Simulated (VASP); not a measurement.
**Ti: single point with PBE**

Crystal: Ti.

```
Ti
1.0
     2.64046    0.05281    0.00000
     0.05281    2.64046    0.00000
     0.00000    0.00000    2.64046
Ti
1
Direct
  0.00000 0.00000 0.00000
```

This cell differs from its parent crystal: xy shear strain of +4 %.

```yaml
Program: VASP 6.6.1
Task: single point
Functional: PBE
Potentials_or_basis: VASP PAW PBE potentials, release 64 (Ti_sv)
Cutoff: 520 eV
k_mesh: 15 × 15 × 15
Occupations: fermi-dirac, width 0.05 eV
Spin: no spin polarisation
```

```yaml
Pressure: -0.1 GPa
Band_gap_on_the_k_mesh: zero (bands 6 and 7 overlap by 1.90 eV)
```

Stress tensor (GPa, compression positive):
```
-0.17  2.36  0.00
 2.36 -0.17  0.00
 0.00  0.00 -0.04
```

Levels at points of the mesh, in eV from the Fermi level:
```csv
k point,band 2,band 3,band 4,band 5,band 6,band 7,band 8,band 9,band 10,band 11
"(0.00, 0.00, 0.00)",-32.36,-32.34,-32.32,-5.69,-1.26,-1.25,3.90,3.90,3.95,15.51
```

It took 120 s on 1 thread of Intel Xeon 8259CL, with other jobs on the host, peak memory 0.21 GiB.

Caveat: the cell differs from its parent crystal (xy shear strain of +4 %).
